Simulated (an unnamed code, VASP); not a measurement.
TeF: VASP beside the unnamed code

```
Te F
1.0
     3.26191    0.00000    0.00000
     0.00000    3.26191    0.00000
     0.00000    0.00000    3.26191
Te F
1 1
Direct
  0.50000 0.50000 0.50000
  0.00000 0.00000 0.00000
```

Change from the starting cell: species swapped into the ZnAu type (Pm-3m, No. 221).

Alike in both runs: functional PBE; k mesh 6 × 6 × 6; occupations gaussian, width 0.1 eV; no spin polarisation.

The unnamed code relaxed the structure, and its values are those at the end. VASP's run is a single point on that final structure, the one shown.

|  | VASP | unnamed code |
| --- | --- | --- |
| version | VASP 6.6.1 | unnamed code |
| potentials or method | VASP PAW PBE potentials, release 64 (Te, F) | scalar-relativistic, plane waves, PAW |
| plane-wave cutoff (eV) | 520 | 420 |
| valence electrons in the cell | 13 | 23 |

|  | VASP | unnamed code | unnamed code less VASP |
| --- | --- | --- | --- |
| gap on the k mesh at the Fermi level (eV) | none | none | - |
| pressure (GPa) | -0.4 | 0.0 | +0.39 |

A gap of «none» marks a metal or a gap that the smearing closes. With one functional, cell and mesh, what is left measures potentials, basis and numerics. VASP's potentials hold 13 valence electrons a cell and the unnamed code's 23, so a difference there can come from the potentials and not from the codes.

Spin-orbit coupling is off throughout.

How long it took:

- unnamed code: 5.6 s of wall time on 1 thread of an Arm Neoverse V2, started by `dft run input.yaml --threads 1 --pin off --max-ram 2560MiB --backend cpu --events-out ev --progress --plain --runs-dir out`.

Each time is that of a single run on a shared host, so it is rough. The unnamed code's time covers its whole relaxation, of 7 steps. The unnamed code was a development build. These times show the scale of the cost.
